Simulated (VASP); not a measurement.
# P (P6_3/mmc) in VASP: notebook

Runs on P. Level: r2SCAN. Tasks: single point, relaxation of cell and atoms.

Everything below comes from runs of VASP 6.6.1. Logs are shortened: lines on timing, memory, paths and dates and some standing lists are left out, and cuts for length are marked.

## 1. The cell of the first run

Symmetry: P6_3/mmc, No. 194, hexagonal system. Conventional cell: a = 2.706 Å, b = 2.706 Å, c = 9.299 Å, α = 90.00°, β = 90.00°, γ = 120.00°. Within 3.6 Å of P (site symmetry -3m) lie 12 P at 2.71 to 2.80 Å. P (site symmetry -6m2) has 12 P at 2.71 to 2.80 Å within 3.6 Å.

This isn't the form of P at room conditions, which is orthorhombic.

## 2. Single point, r2SCAN

The input, POSCAR:

```
P
1.0
    2.7057758173      0.0000000000      0.0000000000
   -1.3528879086      2.3432705947      0.0000000000
    0.0000000000      0.0000000000      9.2994869412
P
4
Direct
    0.0000000000      0.0000000000      0.0000000000
    0.0000000000      0.0000000000      0.5000000000
    0.3333333333      0.6666666667      0.7500000000
    0.6666666667      0.3333333333      0.2500000000
```

The input, INCAR.step1:

```
PREC = Accurate
ENCUT = 520
ISMEAR = 0
SIGMA = 0.1
LREAL = F
LASPH = T
NELM = 80
NBANDS = 18
GGA = PE
ALGO = Normal
EDIFF = 1E-4
LWAVE = T
LCHARG = F
```

The input, INCAR.step2:

```
PREC = Accurate
ENCUT = 520
EDIFF = 1E-7
ISMEAR = 0
SIGMA = 0.1
LREAL = F
LASPH = T
NELM = 80
ALGO = Normal
ISIF = 2
LWAVE = F
LCHARG = T
METAGGA = R2SCAN
LMIXTAU = T
LELF = T
LVHAR = T
NBANDS = 18
ISTART = 1
```

The input, KPOINTS:

```
regular mesh
0
Gamma
  6 6 2
```

Potentials or basis: VASP PAW PBE potentials, release 64 (P).

Command:

```console
$ cat potpaw_PBE.64/P/POTCAR > POTCAR
$ cp INCAR.step1 INCAR
$ mpirun -np 1 vasp_std > vasp.out
$ cp INCAR.step2 INCAR
$ mpirun -np 1 vasp_std > vasp.out
```

OUTCAR:

```text
PREC = Accurate
   ENCUT = 520
   EDIFF = 1E-7
   ISMEAR = 0
   LREAL = F
   LASPH = T
   NELM = 80
   ISIF = 2
   METAGGA = R2SCAN
   ISTART = 1

 ion  position               nearest neighbor table
   1  0.000  0.000  0.000-   3 2.80   4 2.80   3 2.80   4 2.80   4 2.80   3 2.80
   2  0.000  0.000  0.500-   3 2.80   4 2.80   3 2.80   4 2.80   4 2.80   3 2.80
   3  0.333  0.667  0.750-   1 2.80   2 2.80   1 2.80   2 2.80   1 2.80   2 2.80
   4  0.667  0.333  0.250-   1 2.80   2 2.80   1 2.80   2 2.80   1 2.80   2 2.80

  LATTYP: Found a hexagonal cell.
 ALAT       =     2.7057758173
 C/A-ratio  =     3.4369022303

  Lattice vectors:

 A1 = (   2.7057758173,   0.0000000000,   0.0000000000)
 A2 = (  -1.3528879086,   2.3432705947,   0.0000000000)
 A3 = (   0.0000000000,   0.0000000000,   9.2994869412)

Analysis of symmetry for initial positions (statically):
=====================================================================
 Subroutine PRICEL returns:
 Original cell was already a primitive cell.

 Routine SETGRP: Setting up the symmetry group for a
 hexagonal supercell.

 Subroutine GETGRP returns: Found 24 space group operations
 (whereof 12 operations were pure point group operations)
 out of a pool of 24 trial point group operations.

The static configuration has the point symmetry D_3d.
 The point group associated with its full space group is D_6h.

Analysis of symmetry for dynamics (positions and initial velocities):
=====================================================================
 Subroutine PRICEL returns:
 Original cell was already a primitive cell.

 Routine SETGRP: Setting up the symmetry group for a
 hexagonal supercell.

 Subroutine GETGRP returns: Found 24 space group operations
 (whereof 12 operations were pure point group operations)
 out of a pool of 24 trial point group operations.

The dynamic configuration has the point symmetry D_3d.
 The point group associated with its full space group is D_6h.

 Subroutine INISYM returns: Found 24 space group operations
 (whereof 12 operations are pure point group operations),
 and found     1 'primitive' translations

----------------------------------------------------------------------------------------

                                     Primitive cell

  volume of cell :      58.9621

  direct lattice vectors                    reciprocal lattice vectors
     2.705775817  0.000000000  0.000000000     0.369579768  0.213376979  0.000000000
    -1.352887909  2.343270595  0.000000000     0.000000000  0.426753958  0.000000000
     0.000000000  0.000000000  9.299486941     0.000000000  0.000000000  0.107532814

  length of vectors
     2.705775817  2.705775817  9.299486941     0.426753958  0.426753958  0.107532814

  position of ions in fractional coordinates (direct lattice)
     0.000000000  0.000000000  0.000000000
     0.000000000  0.000000000  0.500000000
     0.333333333  0.666666667  0.750000000
     0.666666667  0.333333333  0.250000000

  ion indices of the primitive-cell ions
   primitive index   ion index
                 1           1
                 2           2
                 3           3
                 4           4

----------------------------------------------------------------------------------------

 KPOINTS: regular mesh

Automatic generation of k-mesh.
 Grid dimensions read from file:
 generate k-points for:    6    6    2

 Generating k-lattice:

  Cartesian coordinates                     Fractional coordinates (reciprocal lattice)
     0.061596628  0.035562830  0.000000000     0.166666667  0.000000000  0.000000000
     0.000000000  0.071125660  0.000000000     0.000000000  0.166666667  0.000000000
     0.000000000  0.000000000  0.053766407     0.000000000  0.000000000  0.500000000

  Length of vectors
     0.071125660  0.071125660  0.053766407

  Shift w.r.t. Gamma in fractional coordinates (k-lattice)
     0.000000000  0.000000000  0.000000000

 Subroutine IBZKPT returns following result:
 ===========================================

 Found     14 irreducible k-points:

 Following reciprocal coordinates:
            Coordinates               Weight
  0.000000  0.000000  0.000000      1.000000
  0.166667  0.000000  0.000000      6.000000
  0.333333  0.000000  0.000000      6.000000
  0.500000  0.000000  0.000000      3.000000
  0.166667  0.166667  0.000000      6.000000
  0.333333  0.166667  0.000000     12.000000
  0.333333  0.333333  0.000000      2.000000
  0.000000  0.000000  0.500000      1.000000
  0.166667  0.000000  0.500000      6.000000
  0.333333  0.000000  0.500000      6.000000
  0.500000  0.000000  0.500000      3.000000
  0.166667  0.166667  0.500000      6.000000
  0.333333  0.166667  0.500000     12.000000
  0.333333  0.333333  0.500000      2.000000
   k-points           NKPTS =     14   k-points in BZ     NKDIM =     14   number of bands    NBANDS=     18
   number of dos      NEDOS =    301   number of ions     NIONS =      4
[... 38 lines left out ...]
  Fermi-wavevector in a.u.,A,eV,Ry     =   1.141722  2.157542 17.735594  1.303529
  Thomas-Fermi vector in A             =   2.278422
   LORBIT       =      0    0 simple, 1 ext, 2 COOP (PROOUT), +10 PAW based schemes
   METAGGA = R2SCAN    functional components
   LHFCALC =     F    Hartree Fock is set to
   AEXX    =    0.0000 exact exchange contribution
   IVDW    =     0    specifies the selected vdW correction
   LEPSILON=     F    determine dielectric tensor
   LRPA    =     F    only Hartree local field effects (RPA)
 non-spin polarized calculation
 Gauss-broadening in eV      SIGMA  =   0.10
  energy-cutoff  :      520.00
  volume of cell :       58.96
 maximum number of plane-waves:      1623
 NGX is ok and might be reduce to    20

 number of electron      19.9999998 magnetization

 Free energy of the ion-electron system (eV)
  ---------------------------------------------------
  ext. energy  EPLUGINS =         0.00000000
  ---------------------------------------------------
  free energy    TOTEN  =       -31.82277509 eV

  energy without entropy =      -31.81806044  energy(sigma->0) =      -31.82041777

 E-fermi :   9.5386     XC(G=0): -12.1300

 val. band max:        9.2164632917   @ k =   0.3333   0.0000   0.0000
 cond. band min:       9.5386482692   @ k =   0.1667   0.1667   0.0000
 fundamental gap:      0.3221849775
 Fermi energy:         9.5385960327

 k-point     1 :       0.0000    0.0000    0.0000
  band No.  band energies     occupation
      1      -7.5313      2.00000
      2      -5.8709      2.00000
      3      -5.8466      2.00000
      4      -2.1525      2.00000
      5       1.1046      2.00000
      6       7.8412      2.00000
[... 10 lines left out ...]
     17      20.4072      0.00000
     18      21.3689      0.00000

 k-point     2 :       0.1667    0.0000    0.0000
  band No.  band energies     occupation
      1      -6.7812      2.00000
      2      -5.1272      2.00000
      3      -5.1039      2.00000
      4      -1.4299      2.00000
      5       1.8152      2.00000
      6       8.4324      2.00000
[... 10 lines left out ...]
     17      18.5917      0.00000
     18      19.3843      0.00000

 k-point     3 :       0.3333    0.0000    0.0000
  band No.  band energies     occupation
      1      -4.5635      2.00000
      2      -2.9372      2.00000
      3      -2.9215      2.00000
      4       0.6138      2.00000
      5       3.8377      2.00000
      6       4.6358      2.00000
[... 10 lines left out ...]
     17      15.9157      0.00000
     18      17.3327      0.00000

 k-point     4 :       0.5000    0.0000    0.0000
  band No.  band energies     occupation
      1      -1.4663      2.00000
      2      -0.8701      2.00000
      3      -0.1688      2.00000
      4       0.6855      2.00000
      5       1.5602      2.00000
      6       1.8570      2.00000
[... 165 lines left out ...]
      4      -1.7013      2.00000
      5       5.5573      2.00000
      6       5.5573      2.00000
[... 10 lines left out ...]
     17      19.4495      0.00000
     18      19.4495      0.00000

 k-point    13 :       0.3333    0.1667    0.5000
  band No.  band energies     occupation
      1      -2.0245      2.00000
      2      -2.0245      2.00000
      3       0.7898      2.00000
      4       0.7898      2.00000
      5       3.0883      2.00000
      6       3.0883      2.00000
[... 10 lines left out ...]
     17      17.4852      0.00000
     18      17.4852      0.00000

 k-point    14 :       0.3333    0.3333    0.5000
  band No.  band energies     occupation
      1       0.8087      2.00000
      2       0.8087      2.00000
      3       0.8286      2.00000
      4       0.8286      2.00000
      5       3.2808      2.00000
      6       3.2808      2.00000
[... 10 lines left out ...]
     17      15.5027      0.00000
     18      15.5027      0.00000

------------------------ aborting loop because EDIFF is reached ----------------------------------------

  FORCE on cell =-STRESS in cart. coord.  units (eV):
  Direction    XX          YY          ZZ          XY          YZ          ZX
  --------------------------------------------------------------------------------------
  -------------------------------------------------------------------------------------
  Total       -0.0089875     -0.0089875     -0.1161835     -0.0000000      0.0000000      0.0000000
  in kB       -0.2442179     -0.2442179     -3.1570527     -0.0000000      0.0000000      0.0000000
  external PRESSURE =      -1.2151628 kB  Pullay stress =       0.0000000 kB

 VOLUME and BASIS-vectors are now :
 -----------------------------------------------------------------------------
  energy-cutoff  :      520.00
  volume of cell :       58.96
      direct lattice vectors                 reciprocal lattice vectors
     2.705775817  0.000000000  0.000000000     0.369579768  0.213376979  0.000000000
    -1.352887909  2.343270595  0.000000000     0.000000000  0.426753958  0.000000000
     0.000000000  0.000000000  9.299486941     0.000000000  0.000000000  0.107532814

 POSITION                                       TOTAL-FORCE (eV/Angst)
 -----------------------------------------------------------------------------------
      0.00000      0.00000      0.00000        -0.000000      0.000000     -0.000000
      0.00000      0.00000      4.64974        -0.000000      0.000000     -0.000000
     -0.00000      1.56218      6.97462        -0.000000      0.000000      0.000000
      1.35289      0.78109      2.32487         0.000000     -0.000000      0.000000
 -----------------------------------------------------------------------------------
    total drift:                                0.000000     -0.000000      0.000000

  FREE ENERGIE OF THE ION-ELECTRON SYSTEM (eV)
  ---------------------------------------------------
  free  energy   TOTEN  =       -31.8227750945 eV

  energy  without entropy=      -31.8180604423  energy(sigma->0) =      -31.82041777
```

Run time: 25 s. Hardware: 1 thread of Intel Xeon 6975P-C (Granite Rapids), shared host; peak memory 0.16 GiB.

Results:

* Free energy: -31.8228 eV
* Pressure: -0.1 GPa
* Band gap on the k mesh: zero (bands 10 and 11 overlap by 10.15 eV)

Caveat: the k points lie up to 0.45 Å⁻¹ apart, too coarse for converged energies and pressures of a metal; the PAW data sets were made with another functional, which shifts forces and pressure a little.

## 3. Relaxation of cell and atoms, r2SCAN

This run uses another cell than the first one, of 29.44 Å³/atom.

The input, POSCAR:

```
P
1.0
    3.4804425005      0.0000000000      0.0000000000
   -1.7402212502      3.0141516218      0.0000000000
    0.0000000000      0.0000000000     11.2251140089
P
4
Direct
    0.0000000000      0.0000000000      0.0000000000
    0.0000000000      0.0000000000      0.5000000000
    0.3333333333      0.6666666667      0.7500000000
    0.6666666667      0.3333333333      0.2500000000
```

The input, INCAR.step1:

```
PREC     = Accurate       # precision mode
ENCUT    = 600            # plane-wave cutoff, eV
ISMEAR   = 0              # smearing method
SIGMA    = 0.1            # smearing width, eV
LREAL    = False          # projectors in reciprocal space
LASPH    = True           # aspherical terms in the spheres
NELM     = 60             # most SCF steps
GGA      = PE             # functional
ALGO     = Normal         # electronic algorithm
EDIFF    = 1E-4           # SCF threshold, eV
LWAVE    = True           # write WAVECAR
LCHARG   = False          # write CHGCAR
```

The input, INCAR.step2:

```
PREC     = Accurate       # precision mode
ENCUT    = 600            # plane-wave cutoff, eV
EDIFF    = 1E-7           # SCF threshold, eV
ISMEAR   = 0              # smearing method
SIGMA    = 0.1            # smearing width, eV
LREAL    = False          # projectors in reciprocal space
LASPH    = True           # aspherical terms in the spheres
NELM     = 60             # most SCF steps
ALGO     = Normal         # electronic algorithm
ISIF     = 3              # what is computed and relaxed
LWAVE    = False          # write WAVECAR
LCHARG   = False          # write CHGCAR
METAGGA  = R2SCAN         # meta-GGA
LMIXTAU  = True         
IBRION   = 2              # ionic algorithm
NSW      = 90             # ionic steps
EDIFFG   = -0.04          # ionic threshold
ISTART   = 1
```

The input, KPOINTS:

```
Automatic mesh
0
Gamma
  6 6 2
```

Potentials or basis: VASP PAW PBE potentials, release 64 (P).

Command:

```console
$ cat potpaw_PBE.64/P/POTCAR > POTCAR
$ cp INCAR.step1 INCAR
$ mpirun -np 1 vasp_std > vasp.out
$ cp INCAR.step2 INCAR
$ mpirun -np 1 vasp_std > vasp.out
```

Run time: 7.2 min. Hardware: 1 thread of Intel Xeon 6975P-C (Granite Rapids), shared host; peak memory 0.28 GiB.

The run converged. Its results:

```
Free energy                           : -31.8267 eV
Relaxed volume                        : 14.76 Å³/atom
Relaxed cell                          : a = 2.707 Å, b = 2.707 Å, c = 9.303 Å, α = 90.00°, β = 90.00°, γ = 120.00°
Space group after relaxing (to 0.1 Å) : P6_3/mmc (No. 194)
Energy gained by relaxing             : 1393.4 meV/atom
Ionic steps                           : 10
Pressure after relaxing               : -0.2 GPa
Band gap on the k mesh                : zero (bands 10 and 11 overlap by 10.13 eV)
```

Stress tensor (GPa, compression positive):
```
-0.17  0.00  0.00
 0.00 -0.17  0.00
 0.00  0.00 -0.38
```

Step by step:
| step | energy change (eV) | largest force (eV/Å) | pressure (GPa) | volume (Å³) |
| --- | --- | --- | --- | --- |
| 1 | 0.0000 | 0.0000 | -16.69 | 117.76 |
| 2 | -4.8030 | 0.0000 | -13.25 | 72.83 |
| 3 | -5.4659 | 0.0000 | -3.71 | 61.42 |
| 4 | -5.5010 | 0.0000 | 1.25 | 57.96 |
| 5 | -5.5023 | 0.0000 | -0.24 | 58.89 |
| 6 | -5.5634 | 0.0000 | 1.16 | 58.14 |
| 7 | -5.5715 | 0.0000 | 1.01 | 58.31 |
| 8 | -5.5724 | 0.0000 | 0.86 | 58.38 |
| 9 | -5.5724 | 0.0000 | 0.88 | 58.37 |
| 10 | -5.5737 | 0.0000 | -0.24 | 59.06 |

Final structure:
```
CELL_PARAMETERS angstrom
2.70742 0.00000 0.00000
-1.35371 2.34470 0.00000
0.00000 0.00000 9.30311
ATOMIC_POSITIONS crystal
P 0.00000 0.00000 0.00000
P 0.00000 0.00000 0.50000
P 0.33333 0.66667 0.75000
P 0.66667 0.33333 0.25000
```

Levels at points of the mesh, in eV from the Fermi level:
| k point | band 6 | band 7 | band 8 | band 9 | band 10 | band 11 | band 12 | band 13 | band 14 |
| --- | --- | --- | --- | --- | --- | --- | --- | --- | --- |
| (0.00, 0.00, 0.00) | -1.69 | -1.69 | 5.72 | 5.72 | 6.22 | 6.40 | 6.40 | 6.56 | 6.56 |
| (0.50, 0.00, 0.00) | -7.67 | -5.05 | -4.71 | -2.62 | -1.59 | 1.32 | 2.35 | 2.67 | 2.69 |
| (0.00, 0.00, 0.50) | -5.93 | 3.02 | 3.02 | 5.93 | 5.93 | 5.93 | 5.93 | 7.13 | 7.13 |
| (0.50, 0.00, 0.50) | -6.77 | -6.22 | -6.22 | -0.60 | -0.60 | 1.17 | 1.17 | 1.67 | 1.67 |

Caveat: the volume moved by over 15 % at a fixed basis, so the end points are rough; the PAW data sets were made with another functional, which shifts forces and pressure a little.

## 4. Single point, r2SCAN

This run uses another cell than the first one, of 15.00 Å³/atom.

The input, POSCAR:

```
P
1.0
    3.3394429535      0.0000000000      0.0000000000
   -1.6697214768      2.8920424322      0.0000000000
    0.0000000000      0.0000000000      6.2112143087
P
4
Direct
    0.0000000000      0.0000000000      0.0000000000
    0.0000000000      0.0000000000      0.5000000000
    0.3333333333      0.6666666667      0.7500000000
    0.6666666667      0.3333333333      0.2500000000
```

The input, INCAR.step1:

```
SYSTEM = P
ALGO = Normal
EDIFF = 1E-4
ENCUT = 520
GGA = PE
ISMEAR = 0
LASPH = .True.
LCHARG = .False.
LREAL = .False.
LWAVE = .True.
NBANDS = 18
NELM = 100
PREC = Accurate
SIGMA = 0.1
```

The input, INCAR.step2:

```
SYSTEM = P
ALGO = Normal
EDIFF = 1E-6
ENCUT = 520
ISIF = 2
ISMEAR = 0
ISTART = 1
LASPH = .True.
LCHARG = .False.
LMIXTAU = .True.
LREAL = .False.
LWAVE = .False.
METAGGA = R2SCAN
NBANDS = 18
NELM = 100
PREC = Accurate
SIGMA = 0.1
```

The input, KPOINTS:

```
k-points
0
Gamma
  15 15 8
  0 0 0
```

Command:

```console
$ cat potpaw_PBE.64/P/POTCAR > POTCAR
$ cp INCAR.step1 INCAR
$ mpirun -np 1 vasp_std > vasp.out
$ cp INCAR.step2 INCAR
$ mpirun -np 1 vasp_std > vasp.out
```

Wall time 3.3 min (1 thread of Intel Xeon 6975P-C (Granite Rapids), shared host); peak memory 0.25 GiB.

It converged, with:

```yaml
Free_energy: -34.2881 eV
Pressure: -0.3 GPa
Band_gap_on_the_k_mesh: zero (bands 10 and 11 overlap by 2.36 eV)
```

Stress tensor (GPa, compression positive):
```
-0.28  0.00  0.00
 0.00 -0.28  0.00
 0.00  0.00 -0.43
```

Levels at points of the mesh, in eV from the Fermi level:
```
           k point  band 6  band 7  band 8  band 9  band 10  band 11  band 12  band 13  band 14  band 15
(0.00, 0.00, 0.00)   -2.27   -2.27   -0.65   -0.65     0.68     0.68     2.21     3.32     3.44     3.44
(0.00, 0.00, 0.50)   -1.65   -1.65   -1.65    0.63     0.63     1.78     1.78     1.78     1.78     5.01
```

Caveat: the PAW data sets were made with another functional, which shifts forces and pressure a little.

## 5. Overview

| task | cell | k mesh | cutoff (eV) | gap on the mesh (eV) | pressure (GPa) |
| --- | --- | --- | --- | --- | --- |
| single point | a = 2.706, b = 2.706, c = 9.299 Å, angles 90.0, 90.0, 120.0°, 4 atoms | 6 × 6 × 2 | 520 | none | -0.1 |
| relaxation of cell and atoms | relaxed from a = 3.480, b = 3.480, c = 11.225 Å, angles 90.0, 90.0, 120.0°, 4 atoms | 6 × 6 × 2 | 600 | none | -0.2 |
| single point | a = 3.339, b = 3.339, c = 6.211 Å, angles 90.0, 90.0, 120.0°, 4 atoms | 15 × 15 × 8 | 520 | none | -0.3 |

Alike in all rows: level r2SCAN; potentials or basis VASP PAW PBE potentials, release 64 (P); no spin polarisation; smearing gaussian 0.1 eV.

Caveats: some runs use coarse meshes; the PAW data sets were made with another functional, which shifts forces and pressure a little; the volume moved by over 15 % at a fixed basis, so the end points are rough (at least some runs).

Absolute energies hang on the potentials; compare differences alone.

The gap in the log of VASP goes by the Fermi energy; the results here count the filled bands.